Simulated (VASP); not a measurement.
# Tl (Im-3m) in VASP: a series of runs

The runs below take Tl through single point, relaxation of cell and atoms, with r2SCAN, PBE.

Program: VASP 6.6.1. These are calculated values, not measurements. Logs are shortened: lines on timing, memory, paths and dates and some standing lists are left out, and cuts for length are marked.

### Step 1. The cell of the first run

Symmetry: Im-3m, No. 229, cubic system. The conventional cell has a = 3.914 Å, b = 3.914 Å, c = 3.914 Å, α = 90.00°, β = 90.00°, γ = 90.00°. Tl (site symmetry m-3m) has 14 Tl at 3.39 to 3.91 Å within 4.5 Å.

This isn't the form of Tl at room conditions, which is hcp.

### Step 2. Single point, r2SCAN

Contents of POSCAR:

```
Tl
1.0
   -1.9570617008      1.9570617008      1.9570617008
    1.9570617008     -1.9570617008      1.9570617008
    1.9570617008      1.9570617008     -1.9570617008
Tl
1
Direct
    0.0000000000      0.0000000000      0.0000000000
```

Contents of INCAR.step1:

```
SYSTEM = Tl
ALGO = Normal
EDIFF = 1E-4
ENCUT = 520
GGA = PE
ISMEAR = -1
LASPH = .TRUE.
LCHARG = .FALSE.
LREAL = .FALSE.
LWAVE = .TRUE.
NBANDS = 12
NELM = 80
PREC = Accurate
SIGMA = 0.05
```

Contents of INCAR.step2:

```
SYSTEM = Tl
ALGO = Normal
EDIFF = 1E-6
ENCUT = 520
ISIF = 2
ISMEAR = -1
ISTART = 1
LASPH = .TRUE.
LCHARG = .FALSE.
LMIXTAU = .TRUE.
LREAL = .FALSE.
LWAVE = .FALSE.
METAGGA = R2SCAN
NBANDS = 12
NELM = 80
PREC = Accurate
SIGMA = 0.05
```

Contents of KPOINTS:

```
k-points
0
G
  10 10 10
  0 0 0
```

Potentials or basis: VASP PAW PBE potentials, release 64 (Tl_d).

On the command line:

```console
cat potpaw_PBE.64/Tl_d/POTCAR > POTCAR
cp INCAR.step1 INCAR
mpirun -np 1 vasp_std > vasp.out
cp INCAR.step2 INCAR
mpirun -np 1 vasp_std > vasp.out
```

OUTCAR:

```text
SYSTEM = Tl
   EDIFF = 1E-6
   ENCUT = 520
   ISIF = 2
   ISMEAR = -1
   ISTART = 1
   LASPH = .TRUE.
   LREAL = .FALSE.
   METAGGA = R2SCAN
   NELM = 80
   PREC = Accurate

 ion  position               nearest neighbor table
   1  0.000  0.000  0.000-

  LATTYP: Found a body centered cubic cell.
 ALAT       =     3.9141234016

  Lattice vectors:

 A1 = (  -1.9570617008,   1.9570617008,   1.9570617008)
 A2 = (   1.9570617008,  -1.9570617008,   1.9570617008)
 A3 = (   1.9570617008,   1.9570617008,  -1.9570617008)

Analysis of symmetry for initial positions (statically):
=====================================================================
 Subroutine PRICEL returns:
 Original cell was already a primitive cell.

 Routine SETGRP: Setting up the symmetry group for a
 body centered cubic supercell.

 Subroutine GETGRP returns: Found 48 space group operations
 (whereof 48 operations were pure point group operations)
 out of a pool of 48 trial point group operations.

The static configuration has the point symmetry O_h .

Analysis of symmetry for dynamics (positions and initial velocities):
=====================================================================
 Subroutine PRICEL returns:
 Original cell was already a primitive cell.

 Routine SETGRP: Setting up the symmetry group for a
 body centered cubic supercell.

 Subroutine GETGRP returns: Found 48 space group operations
 (whereof 48 operations were pure point group operations)
 out of a pool of 48 trial point group operations.

The dynamic configuration has the point symmetry O_h .

 Subroutine INISYM returns: Found 48 space group operations
 (whereof 48 operations are pure point group operations),
 and found     1 'primitive' translations

----------------------------------------------------------------------------------------

                                     Primitive cell

  volume of cell :      29.9829

  direct lattice vectors                    reciprocal lattice vectors
    -1.957061701  1.957061701  1.957061701     0.000000000  0.255485047  0.255485047
     1.957061701 -1.957061701  1.957061701     0.255485047  0.000000000  0.255485047
     1.957061701  1.957061701 -1.957061701     0.255485047  0.255485047  0.000000000

  length of vectors
     3.389730299  3.389730299  3.389730299     0.361310418  0.361310418  0.361310418

  position of ions in fractional coordinates (direct lattice)
     0.000000000  0.000000000  0.000000000

  ion indices of the primitive-cell ions
   primitive index   ion index
                 1           1

----------------------------------------------------------------------------------------

 KPOINTS: k-points

Automatic generation of k-mesh.
 Grid dimensions read from file:
 generate k-points for:   10   10   10

 Generating k-lattice:

  Cartesian coordinates                     Fractional coordinates (reciprocal lattice)
     0.000000000  0.025548505  0.025548505     0.100000000  0.000000000  0.000000000
     0.025548505  0.000000000  0.025548505     0.000000000  0.100000000  0.000000000
     0.025548505  0.025548505  0.000000000     0.000000000  0.000000000  0.100000000

  Length of vectors
     0.036131042  0.036131042  0.036131042

  Shift w.r.t. Gamma in fractional coordinates (k-lattice)
     0.000000000  0.000000000  0.000000000

 Subroutine IBZKPT returns following result:
 ===========================================

 Found     47 irreducible k-points:

 Following reciprocal coordinates:
            Coordinates               Weight
  0.000000  0.000000  0.000000      1.000000
  0.100000  0.000000  0.000000     12.000000
  0.200000  0.000000  0.000000     12.000000
  0.300000  0.000000  0.000000     12.000000
  0.400000  0.000000  0.000000     12.000000
  0.500000  0.000000  0.000000      6.000000
[... 16 lines left out ...]
  0.300000  0.300000  0.100000      8.000000
 -0.300000  0.300000  0.100000     24.000000
 [... further k-points ...]
   k-points           NKPTS =     47   k-points in BZ     NKDIM =     47   number of bands    NBANDS=     12
   number of dos      NEDOS =    301   number of ions     NIONS =      1
   total plane-waves  NPLWV =  21952
   dimension x,y,z NGX =    28 NGY =   28 NGZ =   28
   dimension x,y,z NGXF=    56 NGYF=   56 NGZF=   56
   ions per type =               1
   NGX,Y,Z   is equivalent  to a cutoff of  13.73, 13.73, 13.73 a.u.
   NGXF,Y,Z  is equivalent  to a cutoff of  27.46, 27.46, 27.46 a.u.
 SYSTEM =  Tl
   PREC   = accura    normal or accurate (medium, high low for compatibility)
   ISTART =      1    job   : 0-new  1-cont  2-samecut
   ICHARG =      0    charge: 1-file 2-atom 10-const
   ISPIN  =      1    spin polarized calculation?
   LNONCOLLINEAR =      F non collinear calculations
   LSORBIT =      F    spin-orbit coupling
   LASPH  =      T    aspherical Exc in radial PAW
   ENCUT  =  520.0 eV  38.22 Ry    6.18 a.u.   6.30  6.30  6.30*2*pi/ulx,y,z
   NELM   =     80;   NELMIN=  2; NELMDL=  0     # of ELM steps
   EDIFF  = 0.1E-05   stopping-criterion for ELM
   LREAL  =      F    real-space projection
   EDIFFG = 0.1E-04   stopping-criterion for IOM
   NSW    =      0    number of steps for IOM
   IBRION =     -1    ionic relax: 0-MD 1-quasi-New 2-CG
   NFREE  =      0    steps in history (QN), initial steepest desc. (CG)
   ISIF   =      2    stress and relaxation
   ISYM   =      2    0-nonsym 1-usesym 2-fastsym
   POTIM  = 0.5000    time-step for ionic-motion
   TEBEG  =    0.0;   TEEND  =   0.0 temperature during run
   PSTRESS=    0.0 pullay stress
   NELECT =      13.0000    total number of electrons
   NUPDOWN=      -1.0000    fix difference up-down
   EMIN   =  10.00;   EMAX   =-10.00  energy-range for DOS
   EFERMI =   0.00;   METHOD = LEGACY
   ISMEAR =    -1;   SIGMA  =   0.05  broadening in eV -4-tet -1-fermi 0-gaus
   EFERMI_NEDOS =   21; number of points for ismear=-14 and -15
   IALGO  =     38    algorithm
   IMIX   =      4    mixing-type and parameters
     AMIX     =   0.40;   BMIX     =  1.00
     AMIX_MAG =   1.60;   BMIX_MAG =  1.00
  volume/ion in A,a.u.               =      29.98       202.33
  Fermi-wavevector in a.u.,A,eV,Ry     =   1.239076  2.341515 20.889167  1.535310
  Thomas-Fermi vector in A             =   2.373575
   LORBIT       =      0    0 simple, 1 ext, 2 COOP (PROOUT), +10 PAW based schemes
   METAGGA = R2SCAN    functional components
   LHFCALC =     F    Hartree Fock is set to
   AEXX    =    0.0000 exact exchange contribution
   IVDW    =     0    specifies the selected vdW correction
   LEPSILON=     F    determine dielectric tensor
   LRPA    =     F    only Hartree local field effects (RPA)
 non-spin polarized calculation
  energy-cutoff  :      520.00
  volume of cell :       29.98
 maximum number of plane-waves:       821
 NGX is ok and might be reduce to    28

 number of electron      13.0000004 magnetization

 Free energy of the ion-electron system (eV)
  ---------------------------------------------------
  ext. energy  EPLUGINS =         0.00000000
  ---------------------------------------------------
  free energy    TOTEN  =       -53.18289722 eV

  energy without entropy =      -53.18023830  energy(sigma->0) =      -53.18156776

 E-fermi :   6.0283     XC(G=0): -10.5628

 val. band max:        5.9870350004   @ k =   0.3000   0.3000   0.1000
 cond. band min:       6.2090755787   @ k =  -0.4000  -0.4000   0.2000
 fundamental gap:      0.2220405783
 Fermi energy:         6.0283202179

 k-point     1 :       0.0000    0.0000    0.0000
  band No.  band energies     occupation
      1      -6.1278      2.00000
      2      -6.1278      2.00000
      3      -6.1278      2.00000
      4      -5.7278      2.00000
      5      -5.7278      2.00000
      6      -4.0728      2.00000
      7      16.6825      0.00000
      8      16.6825      0.00000
      9      16.6825      0.00000
     10      18.9910      0.00000
     11      18.9910      0.00000
     12      18.9910      0.00000

 k-point     2 :       0.1000    0.0000    0.0000
  band No.  band energies     occupation
      1      -6.1438      2.00000
      2      -6.1162      2.00000
      3      -6.0690      2.00000
      4      -5.7450      2.00000
      5      -5.7283      2.00000
      6      -3.8465      2.00000
      7      14.6278      0.00000
      8      15.9222      0.00000
      9      16.2580      0.00000
     10      18.1939      0.00000
     11      18.7387      0.00000
     12      18.9409      0.00000

 k-point     3 :       0.2000    0.0000    0.0000
  band No.  band energies     occupation
      1      -6.1856      2.00000
      2      -6.1114      2.00000
      3      -5.9106      2.00000
      4      -5.7776      2.00000
      5      -5.7292      2.00000
      6      -3.1516      2.00000
      7      11.2190      0.00000
      8      14.4570      0.00000
      9      15.2460      0.00000
     10      17.3447      0.00000
     11      18.2768      0.00000
     12      19.4654      0.00000

 k-point     4 :       0.3000    0.0000    0.0000
  band No.  band energies     occupation
      1      -6.2367      2.00000
      2      -6.1555      2.00000
      3      -5.7827      2.00000
      4      -5.7295      2.00000
      5      -5.7060      2.00000
      6      -1.9867      2.00000
      7       7.9360      0.00000
      8      13.0933      0.00000
      9      14.2625      0.00000
     10      16.7725      0.00000
     11      17.8889      0.00000
     12      20.5839      0.00000

 k-point     5 :       0.4000    0.0000    0.0000
  band No.  band energies     occupation
      1      -6.2777      2.00000
      2      -6.2193      2.00000
      3      -5.7648      2.00000
      4      -5.7293      2.00000
      5      -5.5325      2.00000
      6      -0.4380      2.00000
      7       5.0846      2.00000
      8      12.1653      0.00000
      9      13.6075      0.00000
     10      16.4611      0.00000
     11      17.6501      0.00000
     12      21.9830      0.00000
[... 228 lines left out ...]
      1      -6.2170      2.00000
      2      -6.0628      2.00000
      3      -5.7700      2.00000
      4      -5.7387      2.00000
      5      -5.6924      2.00000
      6       0.9675      2.00000
      7       5.1087      2.00000
      8       7.8646      0.00000
      9      10.3130      0.00000
     10      21.1615      0.00000
     11      22.5949      0.00000
     12      23.1799      0.00000

 k-point    22 :      -0.2000    0.2000    0.1000
  band No.  band energies     occupation
      1      -6.1262      2.00000
      2      -6.0742      2.00000
      3      -5.9215      2.00000
      4      -5.8300      2.00000
      5      -5.7358      2.00000
      6      -2.9258      2.00000
      7      11.2727      0.00000
      8      13.6568      0.00000
      9      14.1367      0.00000
     10      16.9129      0.00000
     11      19.0518      0.00000
     12      19.2116      0.00000

 k-point    23 :       0.3000    0.3000    0.1000
  band No.  band energies     occupation
      1      -6.2088      2.00000
      2      -5.9090      2.00000
      3      -5.9090      2.00000
      4      -5.7200      2.00000
      5      -5.7200      2.00000
      6       1.4129      2.00000
      7       5.9870      1.39091
      8       5.9870      1.39089
      9      10.0348      0.00000
     10      22.4743      0.00000
     11      22.4743      0.00000
     12      22.9909      0.00000

 k-point    24 :      -0.3000    0.3000    0.1000
  band No.  band energies     occupation
      1      -6.1738      2.00000
      2      -6.1105      2.00000
      3      -5.8378      2.00000
      4      -5.7517      2.00000
      5      -5.7151      2.00000
      6      -1.7699      2.00000
      7       8.1087      0.00000
      8      12.3632      0.00000
      9      13.3276      0.00000
     10      17.3775      0.00000
     11      18.7677      0.00000
     12      18.8479      0.00000

 [... further k-points ...]

------------------------ aborting loop because EDIFF is reached ----------------------------------------

  FORCE on cell =-STRESS in cart. coord.  units (eV):
  Direction    XX          YY          ZZ          XY          YZ          ZX
  --------------------------------------------------------------------------------------
  -------------------------------------------------------------------------------------
  Total       -0.0035247     -0.0035247     -0.0035247     -0.0000000     -0.0000000      0.0000000
  in kB       -0.1883490     -0.1883490     -0.1883490     -0.0000000     -0.0000000      0.0000000
  external PRESSURE =      -0.1883490 kB  Pullay stress =       0.0000000 kB

 VOLUME and BASIS-vectors are now :
 -----------------------------------------------------------------------------
  energy-cutoff  :      520.00
  volume of cell :       29.98
      direct lattice vectors                 reciprocal lattice vectors
    -1.957061701  1.957061701  1.957061701     0.000000000  0.255485047  0.255485047
     1.957061701 -1.957061701  1.957061701     0.255485047  0.000000000  0.255485047
     1.957061701  1.957061701 -1.957061701     0.255485047  0.255485047  0.000000000

 POSITION                                       TOTAL-FORCE (eV/Angst)
 -----------------------------------------------------------------------------------
      0.00000      0.00000      0.00000        -0.000000      0.000000     -0.000000
 -----------------------------------------------------------------------------------
    total drift:                               -0.000000     -0.000000     -0.000000

  FREE ENERGIE OF THE ION-ELECTRON SYSTEM (eV)
  ---------------------------------------------------
  free  energy   TOTEN  =       -53.1828972211 eV

  energy  without entropy=      -53.1802382993  energy(sigma->0) =      -53.18156776
```

Wall time 35 s (1 thread of Intel Xeon 6975P-C (Granite Rapids), shared host); peak memory 0.17 GiB.

Results:

```yaml
Free_energy: -53.1829 eV
Pressure: 0.0 GPa
Band_gap_on_the_k_mesh: zero (an odd number of electrons rules out a gap without spin polarisation)
```

Levels at points of the mesh, in eV from the Fermi level:
| k point | band 3 | band 4 | band 5 | band 6 | band 7 | band 8 | band 9 | band 10 |
| --- | --- | --- | --- | --- | --- | --- | --- | --- |
| (0.00, 0.00, 0.00) | -12.16 | -11.76 | -11.76 | -10.10 | 10.65 | 10.65 | 10.65 | 12.96 |
| (0.50, 0.00, 0.00) | -11.78 | -11.76 | -11.49 | -5.28 | -2.56 | 5.81 | 7.35 | 10.34 |
| (0.50, 0.50, 0.50) | -11.56 | -11.56 | -11.56 | -1.97 | 1.51 | 1.51 | 1.51 | 6.83 |

Caveat: the PAW data sets were made with another functional, which shifts forces and pressure a little; spin-orbit coupling is left out, which moves the levels of the heavy elements.

### Step 3. Single point, PBE

Contents of INCAR:

```
  PREC = Accurate
  ENCUT = 520
  EDIFF = 1E-6
  ISMEAR = -1
  SIGMA = 0.05
  LREAL = F
  LASPH = T
  NELM = 80
  ALGO = Normal
  ISIF = 2
  LWAVE = F
  LCHARG = F
  GGA = PE
  NBANDS = 12
```

Contents of KPOINTS:

```
regular mesh
0
Gamma
  14 14 14
```

Contents of POSCAR:

```
Tl
1.0
   -1.9559951735      1.9559951735      1.9559951735
    1.9559951735     -1.9559951735      1.9559951735
    1.9559951735      1.9559951735     -1.9559951735
Tl
1
Direct
    0.0000000000      0.0000000000      0.0000000000
```

Potentials or basis: VASP PAW PBE potentials, release 64 (Tl_d).

On the command line:

```console
cat potpaw_PBE.64/Tl_d/POTCAR > POTCAR
mpirun -np 1 vasp_std > vasp.out
```

Wall time 16 s (1 thread of Intel Xeon 6975P-C (Granite Rapids), shared host); peak memory 0.18 GiB.

The run converged. Its results:

| Quantity | Value |
| --- | --- |
| Free energy | -2.2184 eV |
| Pressure | 1.3 GPa |
| Band gap on the k mesh | zero (an odd number of electrons rules out a gap without spin polarisation) |

Levels at points of the mesh, in eV from the Fermi level:
```
           k point  band 3  band 4  band 5  band 6  band 7  band 8  band 9  band 10
(0.00, 0.00, 0.00)  -11.67  -11.28  -11.28   -9.79   10.31   10.31   10.31    12.19
(0.50, 0.00, 0.00)  -11.30  -11.28  -11.02   -5.09   -2.60    5.59    6.97     9.71
(0.50, 0.50, 0.50)  -11.09  -11.09  -11.09   -1.89    1.40    1.40    1.40     6.32
```

Caveat: spin-orbit coupling is left out, which moves the levels of the heavy elements.

### Step 4. Relaxation of cell and atoms, r2SCAN

POSCAR is that of step 3.

Contents of INCAR.step1:

```
SYSTEM = Tl
PREC = Accurate
ENCUT = 600
ISMEAR = -1
SIGMA = 0.05
LREAL = .FALSE.
LASPH = .TRUE.
NELM = 60
GGA = PE
ALGO = Normal
EDIFF = 1E-4
LWAVE = .TRUE.
LCHARG = .FALSE.
```

Contents of INCAR.step2:

```
SYSTEM = Tl
PREC = Accurate
ENCUT = 600
EDIFF = 1E-6
ISMEAR = -1
SIGMA = 0.05
LREAL = .FALSE.
LASPH = .TRUE.
NELM = 60
ALGO = Normal
ISIF = 3
LWAVE = .FALSE.
LCHARG = .FALSE.
METAGGA = R2SCAN
LMIXTAU = .TRUE.
IBRION = 2
NSW = 60
EDIFFG = -0.01
ISTART = 1
```

Contents of KPOINTS:

```
Automatic mesh
0
G
  10 10 10
  0 0 0
```

On the command line:

```console
cat potpaw_PBE.64/Tl_d/POTCAR > POTCAR
cp INCAR.step1 INCAR
mpirun -np 1 vasp_std > vasp.out
cp INCAR.step2 INCAR
mpirun -np 1 vasp_std > vasp.out
```

Run time: 49 s. Hardware: 1 thread of Intel Xeon 6975P-C (Granite Rapids), shared host; peak memory 0.18 GiB.

The run converged. Its results:

```yaml
Free_energy: -53.1825 eV
Relaxed_volume: 30.01 Å³/atom
Relaxed_cell: a = 3.391 Å, b = 3.391 Å, c = 3.391 Å, α = 109.47°, β = 109.47°, γ = 109.47°
Space_group_after_relaxing_to_0.1_Å: Im-3m (No. 229)
Energy_gained_by_relaxing: 0.0 meV/atom
Ionic_steps: 2
Pressure_after_relaxing: 0.0 GPa
Band_gap_on_the_k_mesh: zero (an odd number of electrons rules out a gap without spin polarisation)
```

Final structure:
```
Tl
1.0
    -1.95759    1.95759    1.95759
     1.95759   -1.95759    1.95759
     1.95759    1.95759   -1.95759
Tl
1
Cartesian
  -1.9576 1.9576 1.9576
```

Levels at points of the mesh, in eV from the Fermi level:
| k point | band 3 | band 4 | band 5 | band 6 | band 7 | band 8 | band 9 | band 10 |
| --- | --- | --- | --- | --- | --- | --- | --- | --- |
| (0.00, 0.00, 0.00) | -12.16 | -11.76 | -11.76 | -10.10 | 10.64 | 10.64 | 10.64 | 12.96 |
| (0.50, 0.00, 0.00) | -11.78 | -11.76 | -11.49 | -5.28 | -2.56 | 5.80 | 7.35 | 10.33 |
| (0.50, 0.50, 0.50) | -11.56 | -11.56 | -11.56 | -1.98 | 1.51 | 1.51 | 1.51 | 6.82 |

Caveat: the PAW data sets were made with another functional, which shifts forces and pressure a little; spin-orbit coupling is left out, which moves the levels of the heavy elements.

### Step 5. The runs side by side

```csv
task,level,cell,k mesh,cutoff (eV),gap on the mesh (eV),pressure (GPa)
single point,r2SCAN,"a = 3.390 Å, angles 109.5°, 1 atom",10 × 10 × 10,520,none,0.0
single point,PBE,"a = 3.388 Å, angles 109.5°, 1 atom",14 × 14 × 14,520,none,1.3
relaxation of cell and atoms,r2SCAN,"relaxed from a = 3.388 Å, angles 109.5°, 1 atom",10 × 10 × 10,600,none,0.0
```

Alike in all rows: potentials or basis VASP PAW PBE potentials, release 64 (Tl_d); no spin polarisation; smearing fermi-dirac 0.05 eV.

Caveats: spin-orbit coupling is left out, which moves the levels of the heavy elements; the PAW data sets were made with another functional, which shifts forces and pressure a little (at least some runs).

Total energies depend on the potentials used, so only differences within one code and one set of settings carry meaning.

The gap in the log of VASP goes by the Fermi energy; the results here count the filled bands.